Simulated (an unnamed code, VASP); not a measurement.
**Two plane-wave programs on GaB8**

The input INCAR:

```
SYSTEM = GaB8
PREC = Accurate ; ENCUT = 600
EDIFF = 1E-7 ; ISMEAR = 0
SIGMA = 0.1 ; LREAL = .False.
LASPH = .True. ; NELM = 100
ALGO = Normal ; ISIF = 3
LWAVE = .False. ; LCHARG = .False.
GGA = PE ; IBRION = 2
NSW = 100 ; EDIFFG = -0.01
```

The input KPOINTS:

```
regular mesh
0
Gamma
  8 8 12
  0 0 0
```

The input POSCAR:

```
GaB8
1.0
    2.9772395267     -4.7267478002      0.0000000000
    2.9772395267      4.7267478002      0.0000000000
    0.0000000000      0.0000000000      3.3931146108
Ga B
1 8
Direct
    0.5000000000      0.5000000000      0.0000000000
    0.1405587869      0.1405587869      0.5000000000
    0.8594412131      0.8594412131      0.5000000000
    0.2675455604      0.7324544396      0.5000000000
    0.7324544396      0.2675455604      0.5000000000
    0.0791259997      0.4069099520      0.5000000000
    0.9208740003      0.5930900480      0.5000000000
    0.4069099520      0.0791259997      0.5000000000
    0.5930900480      0.9208740003      0.5000000000
```

Input for the unnamed code:

```yaml
crystal:
  lattice:
    - [2.9772395267, -4.7267478002, 0.0]
    - [2.9772395267, 4.7267478002, 0.0]
    - [0.0, 0.0, 3.3931146108]
  atoms:
    - { symbol: Ga, position: [0.5, 0.5, 0.0] }
    - { symbol: B, position: [0.1405587869, 0.1405587869, 0.5] }
    - { symbol: B, position: [0.8594412131, 0.8594412131, 0.5] }
    - { symbol: B, position: [0.2675455604, 0.7324544396, 0.5] }
    - { symbol: B, position: [0.7324544396, 0.2675455604, 0.5] }
    - { symbol: B, position: [0.0791259997, 0.406909952, 0.5] }
    - { symbol: B, position: [0.9208740003, 0.593090048, 0.5] }
    - { symbol: B, position: [0.406909952, 0.0791259997, 0.5] }
    - { symbol: B, position: [0.593090048, 0.9208740003, 0.5] }
basis:
  ecutwfc: 420
kpoints:
  mp_grid: { grid: [8, 8, 12] }
hamiltonian:
  xc: pbe
scf:
  occupations: { method: gaussian, width: 0.1 }
output:
  forces: true
  stress: true
  eigenvalues: true
  write_density: true
  write_potential: true
  elf: true
  volumetric_format: npy
relax:
  adjacent_minimum: "off"
  f_tol: 0.01
  max_steps: 80
  cell: { stress_tol: 0.05 }
```

Alike in both runs: task relaxation of cell and atoms; functional PBE; k mesh 8 × 8 × 12; occupations gaussian, width 0.1 eV; no spin polarisation.

|  | VASP | unnamed code |
| --- | --- | --- |
| version | VASP 6.6.1 | unnamed code |
| potentials or method | VASP PAW PBE potentials, release 64 (Ga_d, B) | scalar-relativistic, plane waves, PAW |
| plane-wave cutoff (eV) | 600 | 420 |
| valence electrons in the cell | 37 | 37 |

VASP gave:

- gap on the k mesh at the Fermi level, each at its own relaxed structure (eV): none
- relaxed volume (Å³/atom): 10.76
- relaxed length of the cell vector where the two differ most in proportion (Å): 3.449

Question: What did the unnamed code give for the same quantities?

Answer: gap on the k mesh at the Fermi level, each at its own relaxed structure (eV): none; relaxed volume (Å³/atom): 10.79; relaxed length of the cell vector where the two differ most in proportion (Å): 3.458.

A gap of «none» marks a metal or a gap that the smearing closes.

Run times:

|  | unnamed code | VASP |
| --- | --- | --- |
| wall time | 221 s | not given |
| run on | 1 thread | 1 core |
| processor | Intel Xeon at 2.7 GHz | Intel Xeon Platinum 8488C (Sapphire Rapids) |
| launch command | `dft run input.yaml --threads 1 --pin off --max-ram 2560MiB --backend cpu --events-out ev --progress --plain --runs-dir out` | `mpirun -np 1 vasp_std > vasp.out` |

Each run was timed once on a host shared with other jobs, which can slow it. The unnamed code's time covers its whole relaxation, of 8 steps. The unnamed code was a development build.
